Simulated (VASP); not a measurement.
B3N2:

```
B N
1.0
     3.72147    0.00000    0.00000
     0.00000    3.72147    0.00000
     0.00000    0.00000    3.72147
B N
3 2
Direct
  0.50000 0.00000 0.00000
  0.00000 0.50000 0.00000
  0.00000 0.00000 0.50000
  0.50000 0.50000 0.50000
  0.00000 0.00000 0.00000
```

The cell was generated, and may not be a known phase.

| Property | Result |
| --- | --- |
| Program | VASP 6.6.1 |
| Task | relaxation of cell and atoms |
| Functional | PBE |
| Potentials or basis | VASP PAW PBE potentials, release 64 (B, N) |
| Cutoff | 600 eV |
| k mesh | 6 × 6 × 6 |
| Occupations | gaussian, width 0.1 eV |
| Spin | no spin polarisation |

At the start: pressure -29.2 GPa; volume 10.31 Å³/atom.

Task: Where does the relaxation end?

Result: Over 4 steps the energy falls by 337.6 meV/atom and the volume is 7.52 Å³/atom (-27.0 %); space group Pm-3m (No. 221, to 0.1 Å) before and after.

Step by step:
| step | energy change (eV) | largest force (eV/Å) | pressure (GPa) | volume (Å³) |
| --- | --- | --- | --- | --- |
| 1 | 0.0000 | 0.0000 | -29.25 | 51.54 |
| 2 | -1.6721 | 0.0000 | -4.48 | 38.74 |
| 3 | -1.6871 | 0.0000 | -0.94 | 37.86 |
| 4 | -1.6878 | 0.0000 | 0.06 | 37.61 |

Final structure:
```xyz
5
Lattice="3.3504 0.0000 0.0000 0.0000 3.3504 0.0000 0.0000 0.0000 3.3504" Properties=species:S:1:pos:R:3 pbc="T T T"
B     1.6752    0.0000    0.0000
B     0.0000    1.6752    0.0000
B     0.0000    0.0000    1.6752
N     1.6752    1.6752    1.6752
N     0.0000    0.0000    0.0000
```

Caveat: the volume moved by over 15 % at a fixed basis, so the end points are rough; an odd number of electrons without spin polarisation forces a metal; a magnetic or distorted state may lie lower.

Time and hardware: the PBE cell relaxation behind this (5 atoms in its input) took 41 s of wall time on one MPI rank of Intel Xeon 8481C. Launch command: `mpirun -np 1 vasp_std > vasp.out`. The host was shared with other jobs, which can slow a run.
